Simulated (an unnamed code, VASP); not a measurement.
One calculation of NaTa2PdF11, two programs

INCAR

```
  ALGO = Normal
  EDIFF = 1E-6
  ENCUT = 600
  GGA = PE
  GGA_COMPAT = False
  ISIF = 2
  ISMEAR = -5
  LASPH = True
  LCHARG = True
  LELF = True
  LREAL = False
  LVHAR = True
  LWAVE = False
  NBANDS = 71
  NELM = 120
  PREC = Accurate
  SIGMA = 0.1
```

The input KPOINTS:

```
k-points
0
Gamma
  3 4 4
```

File POSCAR:

```
NaTa2PdF11
1.0
    5.7018600000     -1.9621830000      4.9086920000
   -0.7930090000      5.6568960000      0.0000000000
   -2.1616230000     -1.9621830000      4.9086920000
Na F Ta Pd
1 11 2 1
Direct
    0.0000000000      0.0000000000      0.0000000000
    0.3479000000      0.7396000000      0.2608000000
    0.6521000000      0.2604000000      0.7392000000
    0.5000000000      0.5000000000      0.5000000000
    0.6985000000      0.2033000000      0.2204000000
    0.3015000000      0.7967000000      0.7796000000
    0.9998000000      0.3344000000      0.3351000000
    0.0002000000      0.6656000000      0.6649000000
    0.3011000000      0.2207000000      0.2026000000
    0.6989000000      0.7793000000      0.7974000000
    0.1098000000      0.2662000000      0.7336000000
    0.8902000000      0.7338000000      0.2664000000
    0.2313000000      0.4993000000      0.5007000000
    0.7687000000      0.5007000000      0.4993000000
    0.5000000000      0.0000000000      0.0000000000
```

Input for the unnamed code:

```yaml
crystal:
  lattice:
    - [5.70186, -1.962183, 4.908692]
    - [-0.793009, 5.656896, 0.0]
    - [-2.161623, -1.962183, 4.908692]
  atoms:
    - { symbol: Na, position: [0.0, 0.0, 0.0] }
    - { symbol: F, position: [0.3479, 0.7396, 0.2608] }
    - { symbol: F, position: [0.6521, 0.2604, 0.7392] }
    - { symbol: F, position: [0.5, 0.5, 0.5] }
    - { symbol: F, position: [0.6985, 0.2033, 0.2204] }
    - { symbol: F, position: [0.3015, 0.7967, 0.7796] }
    - { symbol: Ta, position: [0.2313, 0.4993, 0.5007] }
    - { symbol: Ta, position: [0.7687, 0.5007, 0.4993] }
    - { symbol: Pd, position: [0.5, 0.0, 0.0] }
    - { symbol: F, position: [0.9998, 0.3344, 0.3351] }
    - { symbol: F, position: [0.0002, 0.6656, 0.6649] }
    - { symbol: F, position: [0.3011, 0.2207, 0.2026] }
    - { symbol: F, position: [0.6989, 0.7793, 0.7974] }
    - { symbol: F, position: [0.1098, 0.2662, 0.7336] }
    - { symbol: F, position: [0.8902, 0.7338, 0.2664] }
kpoints:
  mp_grid: { grid: [3, 4, 4], shift: [0.0, 0.0, 0.0] }
magnetization:
  spin_polarized: false
scf:
  occupations: { method: tetrahedron }
  lower_state_search: "off"
  max_iter: 200
hamiltonian:
  pseudopotentials: { kind: paw }
  xc: pbe
basis:
  ecutwfc: 420
  fft_grid_basis: typed
output:
  forces: true
  stress: true
  eigenvalues: true
  populations: true
  elf: true
  write_potential: true
  volumetric_format: npy
  dos:
    e_range: [-12, 8]
    de: 0.05
    projected: { site_lists: { F: [F], Na: [Na], Pd: [Pd], Ta: [Ta] } }
checkpoint:
  read: saved_state
```

Alike in both runs: task single point; functional PBE; k mesh 3 × 4 × 4; occupations tetrahedron; no spin polarisation.

|  | VASP | unnamed code |
| --- | --- | --- |
| version | VASP 6.6.1 | unnamed code |
| potentials or method | VASP PAW PBE potentials, release 64 (Na_pv, F, Ta_pv, Pd) | PAW plane waves |
| plane-wave cutoff (eV) | 600 | 420 |
| valence electrons in the cell | 116 | 130 |

```tsv
	VASP	unnamed code	unnamed code less VASP
pressure (GPa)	3.2	3.1	-0.12
rms of the force components (eV/Å)	0.932	0.967	+0.0345
```

VASP's potentials hold 116 valence electrons a cell and the unnamed code's 130, so a difference there can come from the potentials and not from the codes. The unnamed code's warnings: band table not solved further, product built on unsolved table, tetrahedron derivatives may miss energy slope.

Neither program's run includes spin-orbit coupling.
